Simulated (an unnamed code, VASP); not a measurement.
InAs in VASP and in the unnamed code

File INCAR:

```
ALGO = Normal ; EDIFF = 1E-6
ENCUT = 500 ; GGA = CA
GGA_COMPAT = F ; ISIF = 2
ISMEAR = 0 ; LASPH = T
LCHARG = F ; LREAL = F
LWAVE = F ; NBANDS = 16
NELM = 120 ; PREC = Accurate
SIGMA = 0.15
```

File KPOINTS:

```
k-points
0
Gamma
  14 14 14
```

The input POSCAR:

```
InAs
1.0
    0.0000000000      2.8243387318      2.8243387318
    2.8243387318      0.0000000000      2.8243387318
    2.8243387318      2.8243387318      0.0000000000
In As
1 1
Direct
    0.4776364237      0.5223635763      0.5223635763
    0.0342723764     -0.0342723764     -0.0342723764
```

Input for the unnamed code:

```yaml
crystal:
  lattice:
    - [0.0, 2.8243387318, 2.8243387318]
    - [2.8243387318, 0.0, 2.8243387318]
    - [2.8243387318, 2.8243387318, 0.0]
  atoms:
    - { symbol: In, position: [0.4776364237, 0.5223635763, 0.5223635763] }
    - { symbol: As, position: [0.0342723764, -0.0342723764, -0.0342723764] }
basis:
  ecutwfc: 420
kpoints:
  mp_grid: { grid: [14, 14, 14] }
hamiltonian:
  xc: lda
  pseudopotentials: { kind: paw, paw: { folder: soft_1 } }
scf:
  occupations: { method: gaussian, width: 0.15 }
output:
  forces: true
  stress: true
  eigenvalues: true
```

Change from the starting cell: mode 4 frozen in at -0.192 Å, equal normal strain along x, y and z +0.0083.

Alike in both runs: task single point; functional LDA; k mesh 14 × 14 × 14; occupations gaussian, width 0.15 eV; no spin polarisation.

|  | VASP | unnamed code |
| --- | --- | --- |
| version | VASP 6.6.1 | unnamed code |
| potentials or method | VASP PAW LDA potentials, release 64 (In_d, As), cutoff 500 eV | scalar-relativistic, plane waves, PAW |
| valence electrons in the cell | 18 | 28 |

|  | VASP | unnamed code | unnamed code less VASP |
| --- | --- | --- | --- |
| gap on the k mesh at the Fermi level (eV) | none | none | - |
| pressure (GPa) | 1.3 | 1.0 | -0.29 |
| traceless stress, the component that is largest in VASP (GPa) | 8.07 | 8.01 | -0.062 |
| rms of the force components (eV/Å) | 0.728 | 0.716 | -0.0119 |

LDA's correlation is that of Perdew and Zunger in VASP and of Perdew and Wang (1992) in the unnamed code. Atom by atom the forces differ by 0.012 eV/Å (rms over components). A gap of «none» marks a metal or a gap that the smearing closes. VASP's potentials hold 18 valence electrons a cell and the unnamed code's 28, so a difference there can come from the potentials and not from the codes.

Cost of the runs:

|  | VASP | unnamed code |
| --- | --- | --- |
| wall time | not given | 34 s |
| run on | 1 core | 1 thread |
| processor | Intel Xeon 6975P-C | Arm Neoverse N1 |
| launch command | `mpirun -np 1 vasp_std > vasp.out` | `dft run input.yaml --threads 1 --pin off --max-ram 2048MiB --backend cpu --events-out ev --progress --plain --runs-dir out` |

Each run was timed once on a host shared with other jobs, which can slow it. A run may also have computed things that aren't shown. The unnamed code was a development build. These times show the scale of the cost.
